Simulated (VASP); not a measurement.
# Mg2NCl (R-3m) in VASP: settings compared

Aim: see how the results for Mg2NCl move with the level of theory and the settings. Levels: PBE-based screened hybrid with 15 % exact exchange, PBE-based global hybrid with 50 % exact exchange. Tasks: single point.

All numbers are computed with VASP 6.6.1; they aren't measurements. Logs are shortened: lines on timing, memory, paths and dates and some standing lists are left out, and cuts for length are marked.

## 1. The cell of the first run

It takes space group R-3m (No. 166, trigonal). The conventional cell has a = 3.293 Å, b = 3.293 Å, c = 17.814 Å, α = 90.00°, β = 90.00°, γ = 120.00°. Within 2.8 Å of Mg (site symmetry 3m) lie 3 N at 2.15 Å and 3 Cl at 2.74 Å and 3 Mg at 2.76 Å. N (site symmetry -3m) has 6 Mg at 2.15 Å within 2.8 Å. Cl (site symmetry -3m) has 6 Mg at 2.74 Å and 6 Cl at 3.29 Å and 6 N at 3.53 Å within 3.6 Å.

## 2. Single point, PBE-based screened hybrid with 15 % exact exchange

Contents of POSCAR:

```
Mg2NCl
1.0
    1.6466125277      0.9506721861      5.9379615109
   -1.6466125277      0.9506721861      5.9379615109
    0.0000000000     -1.9013443722      5.9379615109
Mg N Cl
2 1 1
Direct
    0.2229104120      0.2229104120      0.2229104120
    0.7770895880      0.7770895880      0.7770895880
    0.5000000000      0.5000000000      0.5000000000
    0.0000000000      0.0000000000      0.0000000000
```

Contents of INCAR.step1:

```
SYSTEM = Mg2NCl
  ALGO = Normal
  EDIFF = 1E-5
  ENCUT = 520
  GGA = PE
  ISIF = 2
  ISMEAR = 0
  LASPH = .True.
  LCHARG = .False.
  LREAL = .False.
  LWAVE = .True.
  NBANDS = 16
  NELM = 100
  PREC = Accurate
  SIGMA = 0.01
```

Contents of INCAR.step2:

```
SYSTEM = Mg2NCl
  AEXX = 0.15
  ALGO = Normal
  EDIFF = 1E-6
  ENCUT = 520
  GGA = PE
  HFSCREEN = 0.2078
  ISIF = 2
  ISMEAR = 0
  ISTART = 1
  LASPH = .True.
  LCHARG = .False.
  LHFCALC = .True.
  LREAL = .False.
  LWAVE = .False.
  NBANDS = 16
  NELM = 100
  PREC = Accurate
  PRECFOCK = Normal
  SIGMA = 0.01
```

Contents of KPOINTS:

```
k-points
0
Gamma
  4 4 4
  0 0 0
```

Potentials or basis: VASP PAW PBE potentials, release 64 (Mg, N, Cl).

Run with:

```console
cat potpaw_PBE.64/Mg/POTCAR potpaw_PBE.64/N/POTCAR potpaw_PBE.64/Cl/POTCAR > POTCAR
cp INCAR.step1 INCAR
mpirun -np 1 vasp_std > vasp.out
cp INCAR.step2 INCAR
mpirun -np 1 vasp_std > vasp.out
```

OUTCAR:

```text
SYSTEM = Mg2NCl
   AEXX = 0.15
   EDIFF = 1E-6
   ENCUT = 520
   GGA = PE
   HFSCREEN = 0.2078
   ISIF = 2
   ISMEAR = 0
   ISTART = 1
   LASPH = .True.
   LHFCALC = .True.
   LREAL = .False.
   NELM = 100
   PREC = Accurate
   PRECFOCK = Normal

 ion  position               nearest neighbor table
   1  0.223  0.223  0.223-   3 2.15   3 2.15   3 2.15   4 2.74   4 2.74   4 2.74   2 2.76   2 2.76
                             2 2.76
   2  0.777  0.777  0.777-   3 2.15   3 2.15   3 2.15   4 2.74   4 2.74   4 2.74   1 2.76   1 2.76
                             1 2.76
   3  0.500  0.500  0.500-   1 2.15   2 2.15   1 2.15   1 2.15   2 2.15   2 2.15
   4  0.000  0.000  0.000-   2 2.74   1 2.74   2 2.74   2 2.74   1 2.74   1 2.74

  LATTYP: Found a trigonal (rhomboedric) cell.
 ALAT       =     6.2349416458
 COS(alpha) =     0.8605084051

  Lattice vectors:

 A1 = (   1.6466125277,   0.9506721861,   5.9379615109)
 A2 = (  -1.6466125277,   0.9506721861,   5.9379615109)
 A3 = (   0.0000000000,  -1.9013443722,   5.9379615109)

Analysis of symmetry for initial positions (statically):
=====================================================================
 Subroutine PRICEL returns:
 Original cell was already a primitive cell.

 Routine SETGRP: Setting up the symmetry group for a
 trigonal (rhombohedral) supercell.

 Subroutine GETGRP returns: Found 12 space group operations
 (whereof 12 operations were pure point group operations)
 out of a pool of 12 trial point group operations.

The static configuration has the point symmetry D_3d.

Analysis of symmetry for dynamics (positions and initial velocities):
=====================================================================
 Subroutine PRICEL returns:
 Original cell was already a primitive cell.

 Routine SETGRP: Setting up the symmetry group for a
 trigonal (rhombohedral) supercell.

 Subroutine GETGRP returns: Found 12 space group operations
 (whereof 12 operations were pure point group operations)
 out of a pool of 12 trial point group operations.

The dynamic configuration has the point symmetry D_3d.

 Subroutine INISYM returns: Found 12 space group operations
 (whereof 12 operations are pure point group operations),
 and found     1 'primitive' translations

----------------------------------------------------------------------------------------

                                     Primitive cell

  volume of cell :      55.7713

  direct lattice vectors                    reciprocal lattice vectors
     1.646612528  0.950672186  5.937961511     0.303653708  0.175314550  0.056135988
    -1.646612528  0.950672186  5.937961511    -0.303653708  0.175314550  0.056135988
     0.000000000 -1.901344372  5.937961511     0.000000000 -0.350629100  0.056135988

  length of vectors
     6.234941646  6.234941646  6.234941646     0.355094375  0.355094375  0.355094375

  position of ions in fractional coordinates (direct lattice)
     0.222910412  0.222910412  0.222910412
     0.777089588  0.777089588  0.777089588
     0.500000000  0.500000000  0.500000000
     0.000000000  0.000000000  0.000000000

  ion indices of the primitive-cell ions
   primitive index   ion index
                 1           1
                 2           2
                 3           3
                 4           4

----------------------------------------------------------------------------------------

 KPOINTS: k-points

Automatic generation of k-mesh.
 Grid dimensions read from file:
 generate k-points for:    4    4    4

 Generating k-lattice:

  Cartesian coordinates                     Fractional coordinates (reciprocal lattice)
     0.075913427  0.043828638  0.014033997     0.250000000 -0.000000000  0.000000000
    -0.075913427  0.043828638  0.014033997    -0.000000000  0.250000000  0.000000000
     0.000000000 -0.087657275  0.014033997     0.000000000  0.000000000  0.250000000

  Length of vectors
     0.088773594  0.088773594  0.088773594

  Shift w.r.t. Gamma in fractional coordinates (k-lattice)
     0.000000000  0.000000000  0.000000000

 Subroutine IBZKPT returns following result:
 ===========================================

 Found     13 irreducible k-points:

 Following reciprocal coordinates:
            Coordinates               Weight
  0.000000  0.000000  0.000000      1.000000
  0.250000 -0.000000 -0.000000      6.000000
  0.500000 -0.000000 -0.000000      3.000000
  0.250000  0.250000 -0.000000      6.000000
  0.500000  0.250000 -0.000000     12.000000
 -0.250000  0.250000  0.000000      6.000000
  0.500000  0.500000 -0.000000      3.000000
  0.250000  0.250000  0.250000      2.000000
  0.500000  0.250000  0.250000      6.000000
 -0.250000  0.250000  0.250000      6.000000
  0.500000  0.500000  0.250000      6.000000
 -0.250000  0.500000  0.250000      6.000000
  0.500000  0.500000  0.500000      1.000000
   k-points           NKPTS =     13   k-points in BZ     NKDIM =     64   number of bands    NBANDS=     16
   number of dos      NEDOS =    301   number of ions     NIONS =      4
   total plane-waves  NPLWV = 110592
   dimension x,y,z NGX =    48 NGY =   48 NGZ =   48
   dimension x,y,z NGXF=    96 NGYF=   96 NGZF=   96
   ions per type =               2   1   1
   NGX,Y,Z   is equivalent  to a cutoff of  12.80, 12.80, 12.80 a.u.
   NGXF,Y,Z  is equivalent  to a cutoff of  25.60, 25.60, 25.60 a.u.
 SYSTEM =  Mg2NCl
   PREC   = accura    normal or accurate (medium, high low for compatibility)
   ISTART =      1    job   : 0-new  1-cont  2-samecut
   ICHARG =      0    charge: 1-file 2-atom 10-const
   ISPIN  =      1    spin polarized calculation?
   LNONCOLLINEAR =      F non collinear calculations
   LSORBIT =      F    spin-orbit coupling
   LASPH  =      T    aspherical Exc in radial PAW
   ENCUT  =  520.0 eV  38.22 Ry    6.18 a.u.  11.59 11.59 11.59*2*pi/ulx,y,z
   NELM   =    100;   NELMIN=  2; NELMDL=  0     # of ELM steps
   EDIFF  = 0.1E-05   stopping-criterion for ELM
   LREAL  =      F    real-space projection
   EDIFFG = 0.1E-04   stopping-criterion for IOM
   NSW    =      0    number of steps for IOM
   IBRION =     -1    ionic relax: 0-MD 1-quasi-New 2-CG
   NFREE  =      0    steps in history (QN), initial steepest desc. (CG)
   ISIF   =      2    stress and relaxation
   ISYM   =      3    0-nonsym 1-usesym 2-fastsym
   POTIM  = 0.5000    time-step for ionic-motion
   TEBEG  =    0.0;   TEEND  =   0.0 temperature during run
   PSTRESS=    0.0 pullay stress
   NELECT =      16.0000    total number of electrons
   NUPDOWN=      -1.0000    fix difference up-down
   EMIN   =  10.00;   EMAX   =-10.00  energy-range for DOS
   EFERMI =   0.00;   METHOD = LEGACY
   ISMEAR =     0;   SIGMA  =   0.01  broadening in eV -4-tet -1-fermi 0-gaus
   EFERMI_NEDOS =   21; number of points for ismear=-14 and -15
   IALGO  =     38    algorithm
   IMIX   =      1    mixing-type and parameters
     AMIX     =   0.40;   BMIX     =  1.00
     AMIX_MAG =   1.60;   BMIX_MAG =  1.00
  volume/ion in A,a.u.               =      13.94        94.09
  Fermi-wavevector in a.u.,A,eV,Ry     =   1.079720  2.040375 15.861613  1.165796
  Thomas-Fermi vector in A             =   2.215693
   LORBIT       =      0    0 simple, 1 ext, 2 COOP (PROOUT), +10 PAW based schemes
   GGA     = PE    functional components
   LHFCALC =     T    Hartree Fock is set to
   PRECFOCK=normal    Normal, Fast or Accurate (Low or Medium for compatibility)
   ENCUT4O =  -1.0   cutoff for four orbital integrals eV
   NKREDX  =     1    reduce k-point grid by
   NKREDY  =     1    reduce k-point grid by
   NKREDZ  =     1    reduce k-point grid by
   AEXX    =    0.1500 exact exchange contribution
   HFSCREEN=    0.2078 screening length (either q_TF or 0.3 A-1)
   HFSCREENC=   0.2078 screening length for correlation (either q_TF or 0.3 A-1)
   ENCUTFOCK=  -1.0 apply spherical cutoff to Coloumb kernel
   IVDW    =     0    specifies the selected vdW correction
   LEPSILON=     F    determine dielectric tensor
   LRPA    =     F    only Hartree local field effects (RPA)
 non-spin polarized calculation
 Gauss-broadening in eV      SIGMA  =   0.01
  energy-cutoff  :      520.00
  volume of cell :       55.77
 maximum number of plane-waves:      1522
 NGX is ok and might be reduce to    48

 number of electron      15.9999999 magnetization

 Free energy of the ion-electron system (eV)
  ---------------------------------------------------
  ext. energy  EPLUGINS =         0.00000000
  ---------------------------------------------------
  free energy    TOTEN  =       -19.61041587 eV

  energy without entropy =      -19.61041587  energy(sigma->0) =      -19.61041587

 E-fermi :   3.8544     XC(G=0):  -8.9983

 val. band max:        3.7980831221   @ k =   0.0000   0.0000   0.0000
 cond. band min:       6.8995522845   @ k =   0.0000   0.0000   0.0000
 fundamental gap:      3.1014691624
 Fermi energy:         3.8544432371

 k-point     1 :       0.0000    0.0000    0.0000
  band No.  band energies     occupation
      1     -13.7727      2.00000
      2      -9.8274      2.00000
      3      -2.8991      2.00000
      4       1.2699      2.00000
      5       1.2699      2.00000
      6       2.7710      2.00000
[... 8 lines left out ...]
     15      14.9896      0.00000
     16      14.9896      0.00000

 k-point     2 :       0.2500   -0.0000   -0.0000
  band No.  band energies     occupation
      1     -13.3199      2.00000
      2      -9.3863      2.00000
      3      -2.1407      2.00000
      4      -0.9443      2.00000
      5       0.8066      2.00000
      6       1.3791      2.00000
[... 8 lines left out ...]
     15      14.7933      0.00000
     16      16.1231      0.00000

 k-point     3 :       0.5000   -0.0000   -0.0000
  band No.  band energies     occupation
      1     -12.7832      2.00000
      2      -8.8542      2.00000
      3      -2.6722      2.00000
      4      -1.0766      2.00000
      5      -0.3420      2.00000
      6       0.4025      2.00000
[... 8 lines left out ...]
     15      14.3614      0.00000
     16      17.1050      0.00000
[... 153 lines left out ...]
 k-point    12 :      -0.2500    0.5000    0.2500
  band No.  band energies     occupation
      1     -12.7887      2.00000
      2      -8.8621      2.00000
      3      -2.1789      2.00000
      4      -1.4790      2.00000
      5      -0.6609      2.00000
      6       1.0376      2.00000
[... 8 lines left out ...]
     15      16.1192      0.00000
     16      16.9403      0.00000

 k-point    13 :       0.5000    0.5000    0.5000
  band No.  band energies     occupation
      1     -13.7384      2.00000
      2      -9.9780      2.00000
      3      -2.0061      2.00000
      4       1.0155      2.00000
      5       1.2809      2.00000
      6       1.2809      2.00000
[... 8 lines left out ...]
     15      15.9529      0.00000
     16      15.9529      0.00000

------------------------ aborting loop because EDIFF is reached ----------------------------------------

  FORCE on cell =-STRESS in cart. coord.  units (eV):
  Direction    XX          YY          ZZ          XY          YZ          ZX
  --------------------------------------------------------------------------------------
  -------------------------------------------------------------------------------------
  Total        0.2181921      0.2181921      0.1341522      0.0000000      0.0000000      0.0000000
  in kB        6.2681420      6.2681420      3.8538754      0.0000000      0.0000000      0.0000000
  external PRESSURE =       5.4633865 kB  Pullay stress =       0.0000000 kB

 VOLUME and BASIS-vectors are now :
 -----------------------------------------------------------------------------
  energy-cutoff  :      520.00
  volume of cell :       55.77
      direct lattice vectors                 reciprocal lattice vectors
     1.646612528  0.950672186  5.937961511     0.303653708  0.175314550  0.056135988
    -1.646612528  0.950672186  5.937961511    -0.303653708  0.175314550  0.056135988
     0.000000000 -1.901344372  5.937961511     0.000000000 -0.350629100  0.056135988

 POSITION                                       TOTAL-FORCE (eV/Angst)
 -----------------------------------------------------------------------------------
      0.00000      0.00000      3.97090         0.000000      0.000000     -0.062271
      0.00000      0.00000     13.84298         0.000000     -0.000000      0.062271
      0.00000      0.00000      8.90694         0.000000     -0.000000     -0.000000
      0.00000      0.00000      0.00000         0.000000     -0.000000     -0.000000
 -----------------------------------------------------------------------------------
    total drift:                                0.000000     -0.000000      0.000000

  FREE ENERGIE OF THE ION-ELECTRON SYSTEM (eV)
  ---------------------------------------------------
  free  energy   TOTEN  =       -19.6104158651 eV

  energy  without entropy=      -19.6104158651  energy(sigma->0) =      -19.61041587
```

Wall time 53 min (1 thread of Intel Xeon Platinum 8124M at 3.00GHz (Skylake/Cascade Lake), shared host); peak memory 0.45 GiB.

What came out:

- Free energy: -19.6104 eV
- Pressure: 0.5 GPa
- Largest force: 0.062 eV/Å
- Band gap on the k mesh: 3.10 eV

Forces on the atoms (eV/Å):
```
Mg   0.000  0.000 -0.062
Mg   0.000  0.000  0.062
N    0.000  0.000  0.000
Cl   0.000  0.000  0.000
```

Levels at points of the mesh, in eV from the valence-band top:
| k point | band 5 | band 6 | band 7 | band 8 | band 9 | band 10 | band 11 | band 12 |
| --- | --- | --- | --- | --- | --- | --- | --- | --- |
| (0.00, 0.00, 0.00) | -2.53 | -1.03 | 0.00 | 0.00 | 3.10 | 6.17 | 9.62 | 9.81 |
| (0.50, 0.00, 0.00) | -4.14 | -3.40 | -1.54 | -0.84 | 5.13 | 6.70 | 7.10 | 8.19 |
| (0.50, 0.50, 0.00) | -3.42 | -3.18 | -0.83 | -0.77 | 3.93 | 4.76 | 6.12 | 9.74 |
| (0.50, 0.50, 0.50) | -2.52 | -2.52 | -0.03 | -0.03 | 5.52 | 5.77 | 8.00 | 9.25 |

Caveat: the k points lie up to 0.56 Å⁻¹ apart; the PAW data sets were made with another functional, which shifts forces and pressure a little.

## 3. Single point, PBE-based global hybrid with 50 % exact exchange

POSCAR is that of step 2.

Contents of INCAR.step1:

```
PREC = Accurate
ENCUT = 520
EDIFF = 1E-5
ISMEAR = 0
SIGMA = 0.01
LREAL = False
LASPH = True
NELM = 80
ALGO = Normal
ISIF = 2
LWAVE = True
NBANDS = 16
GGA = PE
```

Contents of INCAR.step2:

```
PREC = Accurate
ENCUT = 520
EDIFF = 1E-6
ISMEAR = 0
SIGMA = 0.01
LREAL = False
LASPH = True
NELM = 80
ALGO = Normal
ISIF = 2
LWAVE = False
LCHARG = True
GGA = PE
LHFCALC = True
AEXX = 0.5
PRECFOCK = Normal
LELF = True
LVHAR = True
NBANDS = 16
ISTART = 1
```

Contents of KPOINTS:

```
regular mesh
0
Gamma
  4 4 4
```

Potentials or basis: VASP PAW PBE potentials, release 64 (Mg, N, Cl).

Run with:

```console
cat potpaw_PBE.64/Mg/POTCAR potpaw_PBE.64/N/POTCAR potpaw_PBE.64/Cl/POTCAR > POTCAR
cp INCAR.step1 INCAR
mpirun -np 1 vasp_std > vasp.out
cp INCAR.step2 INCAR
mpirun -np 1 vasp_std > vasp.out
```

Wall time 67 min (1 thread of Intel Xeon Platinum 8124M at 3.00GHz (Skylake/Cascade Lake), shared host); peak memory 0.34 GiB.

It converged, with:

| Item | Value |
| --- | --- |
| Free energy | -26.1121 eV |
| Pressure | -3.1 GPa |
| Largest force | 0.254 eV/Å |
| Band gap on the k mesh | 6.39 eV |

Forces on the atoms (eV/Å):
```
Mg   0.000  0.000 -0.254
Mg   0.000  0.000  0.254
N    0.000  0.000  0.000
Cl   0.000  0.000  0.000
```

Levels at points of the mesh, in eV from the valence-band top:
```tsv
k point	band 5	band 6	band 7	band 8	band 9	band 10	band 11	band 12
(0.00, 0.00, 0.00)	-2.73	-1.00	0.00	0.00	6.39	9.55	13.41	13.61
(0.50, 0.00, 0.00)	-4.59	-3.69	-1.63	-0.96	8.50	10.16	10.54	11.85
(0.50, 0.50, 0.00)	-3.73	-3.47	-0.88	-0.84	7.21	8.03	9.39	13.34
(0.50, 0.50, 0.50)	-2.72	-2.72	-0.03	-0.03	9.07	9.21	11.61	12.86
```

Caveat: the k points lie up to 0.56 Å⁻¹ apart; the PAW data sets were made with another functional, which shifts forces and pressure a little.
